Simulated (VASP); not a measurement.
# TaN (P6/mmm) in VASP: single point with PBEsol+U

Aim: the single point of TaN with PBEsol+U.

Program: VASP 6.6.1. These are calculated values, not measurements. Logs are shortened: lines on timing, memory, paths and dates and some standing lists are left out, and cuts for length are marked.

## Step 1: The cell of the first run

It takes space group P6/mmm (No. 191, hexagonal). The conventional cell has a = 5.185 Å, b = 5.185 Å, c = 2.908 Å, α = 90.00°, β = 90.00°, γ = 120.00°. Within 3.4 Å of Ta (site symmetry 6/mmm) lie 6 N at 2.59 Å and 14 Ta at 2.91 to 3.33 Å. Ta (site symmetry -6m2) has 6 N at 2.09 Å and 5 Ta at 2.91 to 2.99 Å within 3.0 Å. N (site symmetry mmm) has 6 Ta at 2.09 to 2.59 Å and 6 N at 2.59 to 2.91 Å within 3.0 Å.

## Step 2: Single point, PBEsol+U, collinear spin

INCAR reads:

```
  ALGO = Normal
  EDIFF = 1E-6
  ENCUT = 700
  GGA = PS
  GGA_COMPAT = False
  ISIF = 2
  ISMEAR = 0
  ISPIN = 2
  LASPH = True
  LCHARG = False
  LDAU = True
  LDAUJ = 0 0
  LDAUL = 2 -1
  LDAUPRINT = 1
  LDAUTYPE = 2
  LDAUU = 7 0
  LMAXMIX = 4
  LORBIT = 11
  LREAL = False
  LWAVE = False
  MAGMOM = 0 0 0 0.02 -0.01 -0.01
  NBANDS = 40
  NELM = 200
  PREC = Accurate
  SIGMA = 0.05
```

KPOINTS reads:

```
k-points
0
Gamma
  4 4 7
```

POSCAR reads:

```
TaN
1.0
    5.1850002000      0.0000000000      0.0000000000
   -2.5925001000      4.4903418900      0.0000000000
    0.0000000000      0.0000000000      2.9080005300
Ta N
3 3
Direct
    0.0000000000      0.0000000000      0.0000000000
    0.3333333333      0.6666666667      0.5000000000
    0.6666666667      0.3333333333      0.5000000000
    0.5000000000      0.0000000000      0.0000000000
    0.5000000000      0.5000000000      0.0000000000
    0.0000000000      0.5000000000      0.0000000000
```

Potentials or basis: VASP PAW PBE potentials, release 64 (Ta_sv_GW, N).

Launch:

```
> cat potpaw_PBE.64/Ta_sv_GW/POTCAR potpaw_PBE.64/N/POTCAR > POTCAR
> mpirun -np 1 vasp_std > vasp.out
```

OUTCAR:

```text
EDIFF = 1E-6
   ENCUT = 700
   GGA = PS
   ISIF = 2
   ISMEAR = 0
   ISPIN = 2
   LASPH = True
   LORBIT = 11
   LREAL = False
   NELM = 200
   PREC = Accurate

 ion  position               nearest neighbor table
   1  0.000  0.000  0.000-
   2  0.333  0.667  0.500-   4 2.09   4 2.09   6 2.09   6 2.09   5 2.09   5 2.09   3 2.99   3 2.99
                             3 2.99
   3  0.667  0.333  0.500-   4 2.09   4 2.09   6 2.09   6 2.09   5 2.09   5 2.09   2 2.99   2 2.99
                             2 2.99
   4  0.500  0.000  0.000-   2 2.09   3 2.09   2 2.09   3 2.09
   5  0.500  0.500  0.000-   2 2.09   3 2.09   2 2.09   3 2.09
   6  0.000  0.500  0.000-   2 2.09   3 2.09   2 2.09   3 2.09

  LATTYP: Found a hexagonal cell.
 ALAT       =     5.1850002000
 C/A-ratio  =     0.5608486823

  Lattice vectors:

 A1 = (   5.1850002000,   0.0000000000,   0.0000000000)
 A2 = (  -2.5925001000,   4.4903418900,   0.0000000000)
 A3 = (   0.0000000000,   0.0000000000,   2.9080005300)

Analysis of symmetry for initial positions (statically):
=====================================================================
 Subroutine PRICEL returns:
 Original cell was already a primitive cell.

 Routine SETGRP: Setting up the symmetry group for a
 hexagonal supercell.

 Subroutine GETGRP returns: Found 24 space group operations
 (whereof 24 operations were pure point group operations)
 out of a pool of 24 trial point group operations.

The static configuration has the point symmetry D_6h.

Analysis of symmetry for dynamics (positions and initial velocities):
=====================================================================
 Subroutine PRICEL returns:
 Original cell was already a primitive cell.

 Routine SETGRP: Setting up the symmetry group for a
 hexagonal supercell.

 Subroutine GETGRP returns: Found 24 space group operations
 (whereof 24 operations were pure point group operations)
 out of a pool of 24 trial point group operations.

The dynamic configuration has the point symmetry D_6h.

Analysis of structural, dynamic, and magnetic symmetry:
=====================================================================
 Subroutine PRICEL returns:
 Original cell was already a primitive cell.

 Routine SETGRP: Setting up the symmetry group for a
 hexagonal supercell.

 Subroutine GETGRP returns: Found  8 space group operations
 (whereof  8 operations were pure point group operations)
 out of a pool of 24 trial point group operations.

The overall configuration has the point symmetry D_2h.

 Subroutine INISYM returns: Found  8 space group operations
 (whereof  8 operations are pure point group operations),
 and found     1 'primitive' translations

----------------------------------------------------------------------------------------

                                     Primitive cell

  volume of cell :      67.7053

  direct lattice vectors                    reciprocal lattice vectors
     5.185000200  0.000000000  0.000000000     0.192864023  0.111350096  0.000000000
    -2.592500100  4.490341890  0.000000000     0.000000000  0.222700192  0.000000000
     0.000000000  0.000000000  2.908000530     0.000000000  0.000000000  0.343878892

  length of vectors
     5.185000200  5.185000198  2.908000530     0.222700192  0.222700192  0.343878892

  position of ions in fractional coordinates (direct lattice)
     0.000000000  0.000000000  0.000000000
     0.333333333  0.666666667  0.500000000
     0.666666667  0.333333333  0.500000000
     0.500000000  0.000000000  0.000000000
     0.500000000  0.500000000  0.000000000
     0.000000000  0.500000000  0.000000000

  ion indices of the primitive-cell ions
   primitive index   ion index
                 1           1
                 2           2
                 3           3
                 4           4
                 5           5
                 6           6

----------------------------------------------------------------------------------------

 KPOINTS: k-points

Automatic generation of k-mesh.
[... 26 lines left out ...]
  0.500000  0.000000  0.000000      2.000000
  0.000000  0.500000  0.000000      1.000000
  0.250000  0.250000  0.000000      4.000000
[... 16 lines left out ...]
  0.250000  0.000000  0.428571      8.000000
  0.000000  0.250000  0.428571      4.000000
 [... further k-points ...]
   k-points           NKPTS =     28   k-points in BZ     NKDIM =     28   number of bands    NBANDS=     40
   number of dos      NEDOS =    301   number of ions     NIONS =      6
   total plane-waves  NPLWV =  64512
   dimension x,y,z NGX =    48 NGY =   48 NGZ =   28
   dimension x,y,z NGXF=    96 NGYF=   96 NGZF=   56
   ions per type =               3   3
   NGX,Y,Z   is equivalent  to a cutoff of  15.39, 15.39, 16.01 a.u.
   NGXF,Y,Z  is equivalent  to a cutoff of  30.78, 30.78, 32.01 a.u.
 SYSTEM =  unknown system
   PREC   = accura    normal or accurate (medium, high low for compatibility)
   ISTART =      0    job   : 0-new  1-cont  2-samecut
   ICHARG =      2    charge: 1-file 2-atom 10-const
   ISPIN  =      2    spin polarized calculation?
   LNONCOLLINEAR =      F non collinear calculations
   LSORBIT =      F    spin-orbit coupling
   LASPH  =      T    aspherical Exc in radial PAW
   ENCUT  =  700.0 eV  51.45 Ry    7.17 a.u.  11.19 11.19  6.27*2*pi/ulx,y,z
   NELM   =    200;   NELMIN=  2; NELMDL= -5     # of ELM steps
   EDIFF  = 0.1E-05   stopping-criterion for ELM
   LREAL  =      F    real-space projection
   EDIFFG = 0.1E-04   stopping-criterion for IOM
   NSW    =      0    number of steps for IOM
   IBRION =     -1    ionic relax: 0-MD 1-quasi-New 2-CG
   NFREE  =      0    steps in history (QN), initial steepest desc. (CG)
   ISIF   =      2    stress and relaxation
   ISYM   =      2    0-nonsym 1-usesym 2-fastsym
   POTIM  = 0.5000    time-step for ionic-motion
   TEBEG  =    0.0;   TEEND  =   0.0 temperature during run
   PSTRESS=    0.0 pullay stress
   NELECT =      54.0000    total number of electrons
   NUPDOWN=      -1.0000    fix difference up-down
   EMIN   =  10.00;   EMAX   =-10.00  energy-range for DOS
   EFERMI =   0.00;   METHOD = LEGACY
   ISMEAR =     0;   SIGMA  =   0.05  broadening in eV -4-tet -1-fermi 0-gaus
   EFERMI_NEDOS =   21; number of points for ismear=-14 and -15
   IALGO  =     38    algorithm
   IMIX   =      4    mixing-type and parameters
     AMIX     =   0.40;   BMIX     =  1.00
     AMIX_MAG =   1.60;   BMIX_MAG =  1.00
  volume/ion in A,a.u.               =      11.28        76.15
  Fermi-wavevector in a.u.,A,eV,Ry     =   1.518210  2.869001 31.360909  2.304962
  Thomas-Fermi vector in A             =   2.627361
   LORBIT       =     11    0 simple, 1 ext, 2 COOP (PROOUT), +10 PAW based schemes
 LDA+U is selected, type is set to LDAUTYPE =  2
   angular momentum for each species LDAUL =     2   -1
   U (eV)           for each species LDAUU =   7.0  0.0
   J (eV)           for each species LDAUJ =   0.0  0.0
   GGA     = PS    functional components
   LHFCALC =     F    Hartree Fock is set to
   AEXX    =    0.0000 exact exchange contribution
   IVDW    =     0    specifies the selected vdW correction
   LEPSILON=     F    determine dielectric tensor
   LRPA    =     F    only Hartree local field effects (RPA)
 spin polarized calculation
 Gauss-broadening in eV      SIGMA  =   0.05
  energy-cutoff  :      700.00
  volume of cell :       67.71
 maximum number of plane-waves:      2864
 NGX is ok and might be reduce to    48

 number of electron      54.0000001 magnetization       0.0001035

atom =   1  type =  1  l = 2

 onsite density matrix

spin component  1
[... 83 lines left out ...]
  o =  0.1883  v =  0.0000  0.0000  0.0000  0.0000 -1.0000  0.0000  0.0000  0.0000  0.0000  0.0000      0.0000  0.0000  0.0000  0.0000  0.0000  0.0000  0.0000  0.0000  0.0000  0.0000
  o =  0.1883  v =  1.0000  0.0000  0.0000  0.0000  0.0000  0.0000  0.0000  0.0000  0.0000  0.0000      0.0000  0.0000  0.0000  0.0000  0.0000  0.0000  0.0000  0.0000  0.0000  0.0000
  o =  0.1883  v =  0.0000  0.0000  0.0000  0.0000  0.0000  0.0000  0.0000  0.0000  0.0000 -1.0000      0.0000  0.0000  0.0000  0.0000  0.0000  0.0000  0.0000  0.0000  0.0000  0.0000
  o =  0.1883  v =  0.0000  0.0000  0.0000  0.0000  0.0000  1.0000  0.0000  0.0000  0.0000  0.0000      0.0000  0.0000  0.0000  0.0000  0.0000  0.0000  0.0000  0.0000  0.0000  0.0000
  o =  0.2192  v =  0.0000 -0.0000  0.0000 -1.0000 -0.0000  0.0000  0.0000  0.0000  0.0000  0.0000      0.0000  0.0000  0.0000  0.0000  0.0000  0.0000  0.0000  0.0000  0.0000  0.0000
  o =  0.2192  v =  0.0000  0.0000  0.0000  0.0000  0.0000  0.0000 -1.0000 -0.0000 -0.0000 -0.0000      0.0000  0.0000  0.0000  0.0000  0.0000  0.0000  0.0000  0.0000  0.0000  0.0000
  o =  0.2192  v =  0.0000 -1.0000  0.0000  0.0000 -0.0000  0.0000  0.0000  0.0000  0.0000  0.0000      0.0000  0.0000  0.0000  0.0000  0.0000  0.0000  0.0000  0.0000  0.0000  0.0000
  o =  0.2192  v =  0.0000  0.0000  0.0000  0.0000  0.0000  0.0000  0.0000  0.0000 -1.0000 -0.0000      0.0000  0.0000  0.0000  0.0000  0.0000  0.0000  0.0000  0.0000  0.0000  0.0000
  o =  0.2470  v =  0.0000 -0.0000 -1.0000 -0.0000 -0.0000  0.0000  0.0000  0.0000  0.0000  0.0000      0.0000  0.0000  0.0000  0.0000  0.0000  0.0000  0.0000  0.0000  0.0000  0.0000
  o =  0.2470  v =  0.0000  0.0000  0.0000  0.0000  0.0000  0.0000  0.0000 -1.0000 -0.0000 -0.0000      0.0000  0.0000  0.0000  0.0000  0.0000  0.0000  0.0000  0.0000  0.0000  0.0000

 number of electron      54.0000001 magnetization      -0.0000162

 Free energy of the ion-electron system (eV)
  ---------------------------------------------------
  ext. energy  EPLUGINS =         0.00000000
  ---------------------------------------------------
  free energy    TOTEN  =       -58.35317612 eV

  energy without entropy =      -58.35221898  energy(sigma->0) =      -58.35269755

 E-fermi :  12.9385     XC(G=0): -13.5752

 val. band max:       12.9041379822   @ k =   0.0000   0.5000   0.1429
 cond. band min:      13.2603035230   @ k =   0.0000   0.0000   0.4286
 fundamental gap:      0.3561655408
 Fermi energy:        12.9384771578

 spin component 1

 k-point     1 :       0.0000    0.0000    0.0000
  band No.  band energies     occupation
      1     -57.7693      1.00000
      2     -57.7207      1.00000
      3     -57.6678      1.00000
      4     -24.5674      1.00000
      5     -24.5674      1.00000
      6     -24.2918      1.00000
[... 2009 lines left out ...]
     38      18.4101      0.00000
     39      20.7521      0.00000

 [... further k-points ...]

 [bands above 39 left out]

------------------------ aborting loop because EDIFF is reached ----------------------------------------

  FORCE on cell =-STRESS in cart. coord.  units (eV):
  Direction    XX          YY          ZZ          XY          YZ          ZX
  --------------------------------------------------------------------------------------
  -------------------------------------------------------------------------------------
  Total        9.2274079      9.2273048     12.6487781     -0.0000000      0.0000000      0.0000000
  in kB      218.3572595    218.3548191    299.3205181     -0.0000000      0.0000000      0.0000000
  external PRESSURE =     245.3441989 kB  Pullay stress =       0.0000000 kB

 VOLUME and BASIS-vectors are now :
 -----------------------------------------------------------------------------
  energy-cutoff  :      700.00
  volume of cell :       67.71
      direct lattice vectors                 reciprocal lattice vectors
     5.185000200  0.000000000  0.000000000     0.192864023  0.111350096  0.000000000
    -2.592500100  4.490341890  0.000000000     0.000000000  0.222700192  0.000000000
     0.000000000  0.000000000  2.908000530     0.000000000  0.000000000  0.343878892

 POSITION                                       TOTAL-FORCE (eV/Angst)
 -----------------------------------------------------------------------------------
      0.00000      0.00000      0.00000        -0.000000      0.000000     -0.000000
     -0.00000      2.99356      1.45400         0.000000      0.000006      0.000000
      2.59250      1.49678      1.45400         0.000000     -0.000006     -0.000000
      2.59250      0.00000      0.00000        -0.000000      0.000000     -0.000000
      1.29625      2.24517      0.00000        -0.000000      0.000000     -0.000000
     -1.29625      2.24517      0.00000        -0.000000      0.000000     -0.000000
 -----------------------------------------------------------------------------------
    total drift:                               -0.000000      0.000000     -0.000000

  FREE ENERGIE OF THE ION-ELECTRON SYSTEM (eV)
  ---------------------------------------------------
  free  energy   TOTEN  =       -58.3531761174 eV

  energy  without entropy=      -58.3522189810  energy(sigma->0) =      -58.35269755

 total charge

# of ion       s       p       d       f       tot
--------------------------------------------------
    1        3.327   6.037   1.895   0.038  11.297
    2        3.335   6.097   2.079   0.201  11.713
    3        3.335   6.097   2.079   0.201  11.713
    4        1.244   2.580   0.000   0.000   3.824
    5        1.244   2.580   0.000   0.000   3.824
    6        1.244   2.580   0.000   0.000   3.824
--------------------------------------------------
tot         13.731  25.972   6.053   0.439  46.196

 magnetization (x)

# of ion       s       p       d       f       tot
--------------------------------------------------
    1        0.000   0.000  -0.000   0.000  -0.000
    2       -0.000   0.000  -0.000  -0.000  -0.000
    3       -0.000   0.000  -0.000  -0.000  -0.000
    4       -0.000   0.000   0.000   0.000   0.000
    5        0.000   0.000   0.000   0.000   0.000
    6        0.000   0.000   0.000   0.000   0.000
--------------------------------------------------
tot         -0.000   0.000  -0.000  -0.000  -0.000
```

Run time: 13 min. Hardware: 1 thread of AMD EPYC, shared host; peak memory 0.37 GiB.

Results:

```
Free energy                                           : -58.3532 eV
Pressure                                              : 24.5 GPa
Band gap on the k mesh                                : zero (filled and empty bands overlap)
Net moment                                            : 0.00 μB per cell
Valence electrons inside the program's atomic spheres : Ta 11.30, 11.71 (each value once); N 3.82
```

Eigenvalues of the final occupation matrices:
```csv
site,spin,trace,eigenvalues
site 1 d,1,0.96,0.13 0.13 0.23 0.23 0.24
site 1 d,2,0.96,0.13 0.13 0.23 0.23 0.24
site 2 d,1,1.06,0.19 0.19 0.22 0.22 0.25
site 2 d,2,1.06,0.19 0.19 0.22 0.22 0.25
site 3 d,1,1.06,0.19 0.19 0.22 0.22 0.25
site 3 d,2,1.06,0.19 0.19 0.22 0.22 0.25
```

Caveat: the stress differs along the axes, from 22 to 30 GPa; the PAW data sets were made with another functional, which shifts forces and pressure a little; spin-orbit coupling is left out, which moves the levels of the heavy elements.

The gap in the log of VASP goes by the Fermi energy; the results here count the filled bands.